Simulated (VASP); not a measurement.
Here is a VASP 6.6.1 calculation.

Contents of INCAR:

```
PREC = Accurate
ENCUT = 520
EDIFF = 1E-6
ISMEAR = -1
SIGMA = 0.01
LREAL = Auto
LASPH = T
NELM = 80
ALGO = Normal
ISIF = 2
LWAVE = F
LCHARG = F
GGA = PE
NBANDS = 268
NELECT = 468.0
```

Contents of KPOINTS:

```
regular mesh
0
Gamma
  1 1 1
```

File POSCAR:

```
HW18Se36
1.0
    9.7497821400      0.0000000862      0.0000000000
   -4.8748911446      8.4435589769      0.0000000000
    0.0000000000      0.0000000000     12.8261208300
W Se H
18 36 1
Direct
    0.2177048792      0.1103085248      0.7488723903
    0.1168851593      0.2269047125      0.2496702352
    0.2177064046      0.4441716065      0.7488897938
    0.1143661719      0.5581847930      0.2490294109
    0.2168240348      0.7768068592      0.7484840892
    0.1143539654      0.8930822696      0.2490206731
    0.5516530933      0.1109584269      0.7489017830
    0.4470073222      0.2208623403      0.2508308476
    0.5492124738      0.4430009770      0.7492118143
    0.4469490916      0.5630341742      0.2508417561
    0.5516491636      0.7774792068      0.7489121574
    0.4486737364      0.8928151923      0.2494385893
    0.8845351461      0.1106516210      0.7486060335
    0.7805735905      0.2260311302      0.2489611848
    0.8842098954      0.4423309754      0.7476414699
    0.7863527095      0.5616341992      0.2481481830
    0.8842117333      0.7786578627      0.7476306463
    0.7805800314      0.8914406072      0.2489492079
    0.1070091588      0.2218891901      0.8796054633
    0.2245773851      0.1131626788      0.3809463854
    0.1071102203      0.2219398863      0.6180239968
    0.2269431004      0.1152235557      0.1185030793
    0.1057007025      0.5546853173      0.8791983034
    0.2245220479      0.4483040032      0.3809510221
    0.1070777967      0.5548986631      0.6176221967
    0.2269229417      0.4486381126      0.1184929513
    0.1057196765      0.8878140623      0.8791916412
    0.2251490372      0.7810511880      0.3797856681
    0.1071057865      0.8889792677      0.6176092254
    0.2254657376      0.7812003776      0.1184790655
    0.4398604447      0.2213809079      0.8798497943
    0.5598154544      0.1125959873      0.3811917741
    0.4393812051      0.2207783581      0.6183874447
    0.5587849395      0.1143944603      0.1180433676
    0.4398605302      0.5552685425      0.8798825524
    0.5628814599      0.4499041457      0.3753813886
    0.4393873693      0.5554030750      0.6183908645
    0.5581092451      0.4475278709      0.1217848625
    0.4395737746      0.8881810485      0.8793217542
    0.5598232952      0.7841717151      0.3811696246
    0.4399530535      0.8883704884      0.6183260279
    0.5587536388      0.7812829904      0.1180531556
    0.7737927375      0.2220945170      0.8794621235
    0.8927577864      0.1148049684      0.3793721841
    0.7730813456      0.2202849233      0.6174208691
    0.8933475565      0.1151042197      0.1189005350
    0.7736820879      0.5552398994      0.8780219678
    0.8933213934      0.4477350738      0.3798174172
    0.7709025354      0.5538416043      0.6180820235
    0.8930897514      0.4475941478      0.1173673557
    0.7737963330      0.8884678375      0.8794772301
    0.8933230802      0.7825009511      0.3798170906
    0.7730757007      0.8895725006      0.6174075213
    0.8930745367      0.7823877510      0.1173431685
    0.6436520962      0.4903404568      0.4891649217
```

Potentials or basis: VASP PAW PBE potentials, release 64 (W_sv, Se, H).

Launch:

```bash
$ cat potpaw_PBE.64/W_sv/POTCAR potpaw_PBE.64/Se/POTCAR potpaw_PBE.64/H/POTCAR > POTCAR
$ mpirun -np 1 vasp_gam > vasp.out
```

Question: Estimate the largest force.

Answer: 0.056 eV/Å.

Forces in eV/Å, atoms in the order of the input:
```
W   -0.001  0.001 -0.002
W   -0.002 -0.001  0.002
W    0.000  0.001 -0.005
W   -0.003 -0.003 -0.003
W   -0.002 -0.001 -0.003
W   -0.006  0.003 -0.001
W   -0.003  0.000  0.000
W   -0.001  0.000  0.004
W    0.000  0.002 -0.006
W    0.002  0.001  0.004
W   -0.001 -0.003 -0.002
W    0.004  0.001 -0.003
W    0.008  0.005 -0.001
W    0.000  0.001 -0.003
W   -0.004  0.002 -0.005
W   -0.002  0.000  0.003
W   -0.001 -0.001 -0.004
W    0.001 -0.003 -0.002
Se   0.002 -0.006  0.045
Se   0.007 -0.007  0.038
Se   0.000  0.002 -0.045
Se   0.004 -0.001 -0.048
Se  -0.002 -0.004  0.053
Se   0.000  0.011  0.040
Se   0.003  0.000 -0.040
Se   0.002  0.003 -0.048
Se  -0.003  0.002  0.056
Se   0.004  0.000  0.053
Se   0.001 -0.001 -0.041
Se   0.005 -0.002 -0.049
Se  -0.007  0.000  0.049
Se   0.000 -0.001  0.046
Se  -0.001  0.002 -0.049
Se   0.003  0.000 -0.048
Se  -0.002 -0.003  0.045
Se  -0.003 -0.001  0.023
Se   0.001 -0.002 -0.049
Se  -0.002  0.000 -0.053
Se  -0.005 -0.001  0.051
Se  -0.003  0.000  0.049
Se   0.001  0.000 -0.047
Se   0.000  0.004 -0.048
Se   0.001  0.006  0.054
Se  -0.002  0.000  0.046
Se  -0.003 -0.001 -0.048
Se  -0.002  0.001 -0.053
Se  -0.001 -0.001  0.056
Se  -0.003  0.002  0.046
Se   0.006 -0.004 -0.038
Se   0.002 -0.001 -0.043
Se   0.006 -0.002  0.052
Se   0.003 -0.004  0.048
Se   0.000 -0.002 -0.050
Se   0.000  0.002 -0.041
H    0.004  0.002  0.013
```

Caveat: the k points lie up to 0.74 Å⁻¹ apart; the cell carries a net charge on a neutralising background, which shifts energy and pressure.

Cost: the PBE single point behind this (55 atoms in its input) took 20 min of wall time on one MPI rank of Intel Xeon 6975P-C (Granite Rapids). The host was shared, so the time is rough.
